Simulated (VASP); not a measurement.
Here is a VASP 6.6.1 calculation.

INCAR

```
SYSTEM = Rh
PREC     = Accurate       ! precision mode
ENCUT    = 500            ! plane-wave cutoff, eV
EDIFF    = 1E-6           ! SCF threshold, eV
ISMEAR   = -1             ! smearing method
SIGMA    = 0.15           ! smearing width, eV
LREAL    = .FALSE.        ! projectors in reciprocal space
LASPH    = .TRUE.         ! aspherical terms in the spheres
NELM     = 120            ! most SCF steps
ALGO     = Normal         ! electronic algorithm
ISIF     = 2              ! what is computed and relaxed
LWAVE    = .FALSE.        ! write WAVECAR
LCHARG   = .FALSE.        ! write CHGCAR
GGA      = PS             ! functional
NBANDS   = 14             ! bands
GGA_COMPAT= .FALSE.
```

The input KPOINTS:

```
regular mesh
0
G
  20 20 20
  0 0 0
```

The input POSCAR:

```
Rh
1.0
    0.0000000000      1.8582550123      1.8582550123
    1.8582550123      0.0000000000      1.8582550123
    1.8582550123      1.8582550123      0.0000000000
Rh
1
Direct
    0.0000000000      0.0000000000      0.0000000000
```

Potentials or basis: VASP PAW PBE potentials, release 64 (Rh_pv).

The run is started by

```console
$ cat potpaw_PBE.64/Rh_pv/POTCAR > POTCAR
$ mpirun -np 1 vasp_std > vasp.out
```

Question: Predict the band gap on the k mesh.

Answer: Zero (an odd number of electrons rules out a gap without spin polarisation).

Question: Predict the pressure.

Answer: 18.0 GPa.

Caveat: the cell stands under pressure; the PAW data sets were made with another functional, which shifts forces and pressure a little.

The PBEsol single point behind this took 28 s on one MPI rank of Intel Xeon 8481C. The host was shared with other jobs, which can slow a run.
